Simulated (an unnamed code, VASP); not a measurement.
**CaS: VASP beside the unnamed code**

```
CELL_PARAMETERS angstrom
0.00000 2.78222 2.78222
2.78222 0.00000 2.78222
2.78222 2.78222 0.00000
ATOMIC_POSITIONS crystal
Ca 0.99820 0.99820 0.99820
S 0.50000 0.50000 0.50000
```

Change from the starting cell: atom 1 moved by [-0.01, -0.01, -0.01] A.

Alike in both runs: task single point; functional LDA; k mesh 6 × 6 × 6; no spin polarisation.

```csv
,VASP,unnamed code
version,VASP 6.6.1,unnamed code
potentials or method,"VASP PAW LDA potentials, release 64 (Ca_sv, S), cutoff 500 eV","all-electron LAPW, scalar-relativistic"
occupations,"gaussian, width 0.01 eV",fixed
```

|  | VASP | unnamed code | unnamed code less VASP |
| --- | --- | --- | --- |
| gap on the k mesh at the Fermi level (eV) | 1.96 | 1.97 | +0.012 |
| pressure (GPa) | 0.3 | 0.0 | -0.26 |
| rms of the force components (eV/Å) | 0.039 | 0.038 | -0.0006 |

LDA's correlation is that of Perdew and Zunger in VASP and of Perdew and Wang (1992) in the unnamed code. Atom by atom the forces differ by 0.001 eV/Å (rms over components). The unnamed code ran all-electron here, and VASP with PAW potentials.

How long it took:

- unnamed code: 11 s of wall time on 1 thread of an Arm Neoverse V1, started by `dft run input.yaml --threads 1 --pin off --max-ram 3072MiB --backend cpu --events-out ev --progress --plain --runs-dir out`.

Each time is that of a single run on a shared host, so it is rough. A run may also have computed things that aren't shown. The unnamed code was a development build.
